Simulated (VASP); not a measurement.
# CrGe15 (F-43m) in VASP: single point with PBEsol+U

Aim: the single point of CrGe15 with PBEsol+U.

All numbers are computed with VASP 6.6.1; they aren't measurements. Logs are shortened: lines on timing, memory, paths and dates and some standing lists are left out, and cuts for length are marked.

## Step 1: The cell of the first run

The structure is cubic, space group F-43m (No. 216). The conventional cell has a = 11.315 Å, b = 11.315 Å, c = 11.315 Å, α = 90.00°, β = 90.00°, γ = 90.00°. Within 3.3 Å of Cr (site symmetry -43m) lie 4 Ge at 2.49 Å. Ge (site symmetry 2mm) has 4 Ge at 2.43 to 2.45 Å within 3.2 Å. Within 3.2 Å of Ge (site symmetry -43m) lie 4 Ge at 2.45 Å. Ge (site symmetry 3m) has 3 Ge at 2.43 Å and 1 Cr at 2.49 Å within 3.2 Å. Within 3.2 Å of Ge (site symmetry 3m) lie 4 Ge at 2.45 Å.

## Step 2: Single point, PBEsol+U, collinear spin, ferromagnetic start

Input file INCAR:

```
SYSTEM = CrGe15
PREC = Accurate
ENCUT = 520
EDIFF = 1E-7
ISMEAR = 0
SIGMA = 0.05
LREAL = Auto
LASPH = .TRUE.
NELM = 150
ALGO = Normal
ISIF = 2
LWAVE = .FALSE.
LCHARG = .FALSE.
ISPIN = 2
MAGMOM = 2 0 0 0 0 0 0 0 0 0 0 0 0 0 0 0
LORBIT = 11
LMAXMIX = 4
LDAU = .TRUE.
LDAUTYPE = 2
LDAUL = 2 -1
LDAUU = 3 0
LDAUJ = 0 0
LDAUPRINT = 1
GGA = PS
NBANDS = 129
```

Input file KPOINTS:

```
Automatic mesh
0
G
  3 3 3
  0 0 0
```

Input file POSCAR:

```
CrGe15
1.0
    0.0000000000      5.6575400000      5.6575400000
    5.6575400000      0.0000000000      5.6575400000
    5.6575400000      5.6575400000      0.0000000000
Cr Ge
1 15
Direct
    0.0000000000      1.0000000000      1.0000000000
    0.0006439391      0.0006439391      0.4993560609
    0.0006439391      0.4993560609      0.0006439391
    0.0006439391      0.4993560609      0.4993560609
    0.4993560609      0.0006439391      0.0006439391
    0.4993560609      0.0006439391      0.4993560609
    0.4993560609      0.4993560609      0.0006439391
    0.5000000000      0.5000000000      0.5000000000
    0.1271381710      0.1271381710      0.1271381710
    0.1271381710      0.1271381710      0.6185854871
    0.1271381710      0.6185854871      0.1271381710
    0.1250830096      0.6249723301      0.6249723301
    0.6185854871      0.1271381710      0.1271381710
    0.6249723301      0.1250830096      0.6249723301
    0.6249723301      0.6249723301      0.1250830096
    0.6249723301      0.6249723301      0.6249723301
```

Potentials or basis: VASP PAW PBE potentials, release 64 (Cr_pv, Ge_d).

The run is started by

```sh
cat potpaw_PBE.64/Cr_pv/POTCAR potpaw_PBE.64/Ge_d/POTCAR > POTCAR
mpirun -np 1 vasp_std > vasp.out
```

OUTCAR:

```text
SYSTEM = CrGe15
   PREC = Accurate
   ENCUT = 520
   EDIFF = 1E-7
   ISMEAR = 0
   LREAL = Auto
   LASPH = .TRUE.
   NELM = 150
   ISIF = 2
   ISPIN = 2
   LORBIT = 11
   GGA = PS

 ion  position               nearest neighbor table
   1  0.000  0.000  0.000-  10 2.49  11 2.49  13 2.49   9 2.49
   2  0.001  0.001  0.499-   9 2.43  10 2.43  12 2.45  14 2.45
   3  0.001  0.499  0.001-   9 2.43  11 2.43  12 2.45  15 2.45
   4  0.001  0.499  0.499-  10 2.43  11 2.43  12 2.45  16 2.45
   5  0.499  0.001  0.001-   9 2.43  13 2.43  14 2.45  15 2.45
   6  0.499  0.001  0.499-  10 2.43  13 2.43  14 2.45  16 2.45
[... 8 lines left out ...]
  15  0.625  0.625  0.125-   8 2.45   7 2.45   3 2.45   5 2.45
  16  0.625  0.625  0.625-   8 2.45   6 2.45   7 2.45   4 2.45

  LATTYP: Found a face centered cubic cell.
 ALAT       =    11.3150800000

  Lattice vectors:

 A1 = (   0.0000000000,   5.6575400000,   5.6575400000)
 A2 = (   5.6575400000,   0.0000000000,   5.6575400000)
 A3 = (   5.6575400000,   5.6575400000,   0.0000000000)

Analysis of symmetry for initial positions (statically):
=====================================================================
 Subroutine PRICEL returns:
 Original cell was already a primitive cell.

 Routine SETGRP: Setting up the symmetry group for a
 face centered cubic supercell.

 Subroutine GETGRP returns: Found 24 space group operations
 (whereof 24 operations were pure point group operations)
 out of a pool of 48 trial point group operations.

The static configuration has the point symmetry T_d .

Analysis of symmetry for dynamics (positions and initial velocities):
=====================================================================
 Subroutine PRICEL returns:
 Original cell was already a primitive cell.

 Routine SETGRP: Setting up the symmetry group for a
 face centered cubic supercell.

 Subroutine GETGRP returns: Found 24 space group operations
 (whereof 24 operations were pure point group operations)
 out of a pool of 48 trial point group operations.

The dynamic configuration has the point symmetry T_d .

Analysis of structural, dynamic, and magnetic symmetry:
=====================================================================
 Subroutine PRICEL returns:
 Original cell was already a primitive cell.

 Routine SETGRP: Setting up the symmetry group for a
 face centered cubic supercell.

 Subroutine GETGRP returns: Found 24 space group operations
 (whereof 24 operations were pure point group operations)
 out of a pool of 48 trial point group operations.

The overall configuration has the point symmetry T_d .

 Subroutine INISYM returns: Found 24 space group operations
 (whereof 24 operations are pure point group operations),
 and found     1 'primitive' translations

----------------------------------------------------------------------------------------

                                     Primitive cell

  volume of cell :     362.1704

  direct lattice vectors                    reciprocal lattice vectors
     0.000000000  5.657540000  5.657540000    -0.088377634  0.088377634  0.088377634
     5.657540000  0.000000000  5.657540000     0.088377634 -0.088377634  0.088377634
     5.657540000  5.657540000  0.000000000     0.088377634  0.088377634 -0.088377634

  length of vectors
     8.000969798  8.000969798  8.000969798     0.153074553  0.153074553  0.153074553

  position of ions in fractional coordinates (direct lattice)
     0.000000000  0.000000000  0.000000000
     0.000643939  0.000643939  0.499356061
     0.000643939  0.499356061  0.000643939
     0.000643939  0.499356061  0.499356061
     0.499356061  0.000643939  0.000643939
     0.499356061  0.000643939  0.499356061
[... 8 lines left out ...]
     0.624972330  0.624972330  0.125083010
     0.624972330  0.624972330  0.624972330

  ion indices of the primitive-cell ions
   primitive index   ion index
[... 96 lines left out ...]
   GGA     = PS    functional components
   LHFCALC =     F    Hartree Fock is set to
   AEXX    =    0.0000 exact exchange contribution
   IVDW    =     0    specifies the selected vdW correction
   LEPSILON=     F    determine dielectric tensor
   LRPA    =     F    only Hartree local field effects (RPA)
 spin polarized calculation
 Gauss-broadening in eV      SIGMA  =   0.05
  energy-cutoff  :      520.00
  volume of cell :      362.17
 maximum number of plane-waves:      9765
   NGX = 29   NGY = 29   NGZ = 29

atom =   1  type =  1  l = 2

 onsite density matrix

spin component  1

  0.7716  0.0000  0.0000 -0.0000 -0.0000
  0.0000  0.7716 -0.0000 -0.0000 -0.0000
  0.0000 -0.0000  0.8607  0.0000 -0.0000
 -0.0000 -0.0000  0.0000  0.7716 -0.0000
 -0.0000 -0.0000 -0.0000 -0.0000  0.8607

spin component  2

  0.0439 -0.0000  0.0000  0.0000 -0.0000
 -0.0000  0.0439  0.0000 -0.0000  0.0000
  0.0000  0.0000  0.0110 -0.0000  0.0000
  0.0000 -0.0000 -0.0000  0.0439  0.0000
 -0.0000  0.0000  0.0000  0.0000  0.0110

 occupancies and eigenvectors

  o =  0.0110  v =  0.0000  0.0000  0.0000  0.0000  0.0000  0.0000  0.0000  0.9554 -0.0000 -0.2952      0.0000  0.0000  0.0000  0.0000  0.0000  0.0000  0.0000  0.0000  0.0000  0.0000
  o =  0.0110  v =  0.0000  0.0000  0.0000  0.0000  0.0000  0.0000  0.0000  0.2952  0.0000  0.9554      0.0000  0.0000  0.0000  0.0000  0.0000  0.0000  0.0000  0.0000  0.0000  0.0000
  o =  0.0439  v =  0.0000  0.0000  0.0000  0.0000  0.0000  1.0000  0.0000  0.0000  0.0000  0.0000      0.0000  0.0000  0.0000  0.0000  0.0000  0.0000  0.0000  0.0000  0.0000  0.0000
  o =  0.0439  v =  0.0000  0.0000  0.0000  0.0000  0.0000  0.0000  0.9946 -0.0000  0.1040  0.0000      0.0000  0.0000  0.0000  0.0000  0.0000  0.0000  0.0000  0.0000  0.0000  0.0000
  o =  0.0439  v =  0.0000  0.0000  0.0000  0.0000  0.0000  0.0000 -0.1040 -0.0000  0.9946 -0.0000      0.0000  0.0000  0.0000  0.0000  0.0000  0.0000  0.0000  0.0000  0.0000  0.0000
  o =  0.7716  v =  1.0000  0.0000  0.0000  0.0000  0.0000  0.0000  0.0000  0.0000  0.0000  0.0000      0.0000  0.0000  0.0000  0.0000  0.0000  0.0000  0.0000  0.0000  0.0000  0.0000
  o =  0.7716  v =  0.0000  0.3876 -0.0000  0.9218 -0.0000  0.0000  0.0000  0.0000  0.0000  0.0000      0.0000  0.0000  0.0000  0.0000  0.0000  0.0000  0.0000  0.0000  0.0000  0.0000
  o =  0.7716  v =  0.0000 -0.9218 -0.0000  0.3876 -0.0000  0.0000  0.0000  0.0000  0.0000  0.0000      0.0000  0.0000  0.0000  0.0000  0.0000  0.0000  0.0000  0.0000  0.0000  0.0000
  o =  0.8607  v =  0.0000 -0.0000  0.0003  0.0000  1.0000  0.0000  0.0000  0.0000  0.0000  0.0000      0.0000  0.0000  0.0000  0.0000  0.0000  0.0000  0.0000  0.0000  0.0000  0.0000
  o =  0.8607  v =  0.0000  0.0000 -1.0000 -0.0000  0.0003  0.0000  0.0000  0.0000  0.0000  0.0000      0.0000  0.0000  0.0000  0.0000  0.0000  0.0000  0.0000  0.0000  0.0000  0.0000

 number of electron     222.0000120 magnetization       4.8146334

 Free energy of the ion-electron system (eV)
  ---------------------------------------------------
  ext. energy  EPLUGINS =         0.00000000
  ---------------------------------------------------
  free energy    TOTEN  =       -79.64377898 eV

  energy without entropy =      -79.63764742  energy(sigma->0) =      -79.64071320

 E-fermi :   4.5642     XC(G=0): -10.1216

 val. band max:        4.3236235402   @ k =  -0.3333   0.3333   0.0000
 cond. band min:       4.5716241675   @ k =   0.3333   0.3333   0.0000
 fundamental gap:      0.2480006273
 Fermi energy:         4.5641857721

 spin component 1

 k-point     1 :       0.0000    0.0000    0.0000
  band No.  band energies     occupation
      1     -38.8407      1.00000
      2     -38.8407      1.00000
      3     -38.8407      1.00000
      4     -20.0743      1.00000
      5     -20.0743      1.00000
      6     -20.0743      1.00000
[... 493 lines left out ...]
    122       7.8242      0.00000
    123       7.8828      0.00000
 Fermi energy:         4.5641857721

 spin component 2

 k-point     1 :       0.0000    0.0000    0.0000
  band No.  band energies     occupation
      1     -35.0352      1.00000
      2     -35.0352      1.00000
      3     -35.0352      1.00000
      4     -20.0719      1.00000
      5     -20.0719      1.00000
      6     -20.0719      1.00000
[... 493 lines left out ...]
    122       8.0682      0.00000
    123       8.1906      0.00000
 [bands above 123 left out]

------------------------ aborting loop because EDIFF is reached ----------------------------------------

  FORCE on cell =-STRESS in cart. coord.  units (eV):
  Direction    XX          YY          ZZ          XY          YZ          ZX
  --------------------------------------------------------------------------------------
  -------------------------------------------------------------------------------------
  Total        3.4047913      3.4047913      3.4047913      0.0000000      0.0000000     -0.0000000
  in kB       15.0621920     15.0621920     15.0621920      0.0000000      0.0000000     -0.0000000
  external PRESSURE =      15.0621920 kB  Pullay stress =       0.0000000 kB

 VOLUME and BASIS-vectors are now :
 -----------------------------------------------------------------------------
  energy-cutoff  :      520.00
  volume of cell :      362.17
      direct lattice vectors                 reciprocal lattice vectors
     0.000000000  5.657540000  5.657540000    -0.088377634  0.088377634  0.088377634
     5.657540000  0.000000000  5.657540000     0.088377634 -0.088377634  0.088377634
     5.657540000  5.657540000  0.000000000     0.088377634  0.088377634 -0.088377634

 POSITION                                       TOTAL-FORCE (eV/Angst)
 -----------------------------------------------------------------------------------
      0.00000      0.00000      0.00000        -0.000000      0.000000      0.000000
      2.82877      2.82877      0.00729        -0.000000      0.000000     -0.005011
      2.82877      0.00729      2.82877        -0.000000     -0.005011      0.000000
      5.65025      2.82877      2.82877         0.005011      0.000000      0.000000
      0.00729      2.82877      2.82877        -0.005011      0.000000      0.000000
      2.82877      5.65025      2.82877        -0.000000      0.005011      0.000000
[... 8 lines left out ...]
      4.24347      4.24347      7.07161        -0.006746     -0.006746      0.006746
      7.07161      7.07161      7.07161         0.006746      0.006746      0.006746
 -----------------------------------------------------------------------------------
    total drift:                                0.000004      0.000004      0.000003

  FREE ENERGIE OF THE ION-ELECTRON SYSTEM (eV)
  ---------------------------------------------------
  free  energy   TOTEN  =       -79.6437789834 eV

  energy  without entropy=      -79.6376474244  energy(sigma->0) =      -79.64071320

 total charge

# of ion       s       p       d       tot
------------------------------------------
    1        0.335   6.196   4.167  10.698
    2        1.134   1.249  10.026  12.409
    3        1.134   1.249  10.026  12.409
    4        1.134   1.249  10.026  12.409
    5        1.134   1.249  10.026  12.409
    6        1.134   1.249  10.026  12.409
[... 8 lines left out ...]
   15        1.128   1.252  10.023  12.402
   16        1.128   1.252  10.023  12.402
--------------------------------------------------
tot         17.406  24.918 154.517 196.841

 magnetization (x)

# of ion       s       p       d       tot
------------------------------------------
    1        0.043   0.046   3.866   3.955
    2        0.006   0.013   0.002   0.021
    3        0.006   0.013   0.002   0.021
    4        0.006   0.013   0.002   0.021
    5        0.006   0.013   0.002   0.021
    6        0.006   0.013   0.002   0.021
[... 8 lines left out ...]
   15        0.000   0.010   0.001   0.011
   16        0.000   0.010   0.001   0.011
--------------------------------------------------
tot          0.055   0.209   3.935   4.198
```

It took 36 min on 1 thread of Oxide Virtual Turin-like, shared host; peak memory 0.76 GiB.

What came out:

- Free energy: -79.6438 eV
- Pressure: 1.5 GPa
- Largest force: 0.082 eV/Å
- Net moment: 4.81 μB per cell
- Site moments: Cr +3.96; Ge +0.02, +0.01 (each value once) μB
- Valence electrons inside the program's atomic spheres: Cr 10.70; Ge 12.41, 12.42, 12.40 (each value once)

Forces on the atoms (eV/Å):
```
Cr   0.000  0.000  0.000
Ge   0.000  0.000 -0.005
Ge   0.000 -0.005  0.000
Ge   0.005  0.000  0.000
Ge  -0.005  0.000  0.000
Ge   0.000  0.005  0.000
Ge   0.000  0.000  0.005
Ge   0.000  0.000  0.000
Ge  -0.047 -0.047 -0.047
Ge   0.047  0.047 -0.047
Ge   0.047 -0.047  0.047
Ge   0.007 -0.007 -0.007
Ge  -0.047  0.047  0.047
Ge  -0.007  0.007 -0.007
Ge  -0.007 -0.007  0.007
Ge   0.007  0.007  0.007
```

Eigenvalues of the final occupation matrices:
```csv
site,spin,trace,eigenvalues
site 1 d,1,4.04,0.77 0.77 0.77 0.86 0.86
site 1 d,2,0.15,0.01 0.01 0.04 0.04 0.04
```

Caveat: the PAW data sets were made with another functional, which shifts forces and pressure a little; the U is typed as a test and isn't derived for this compound. The state reached can hang on the start; a lower one may exist.
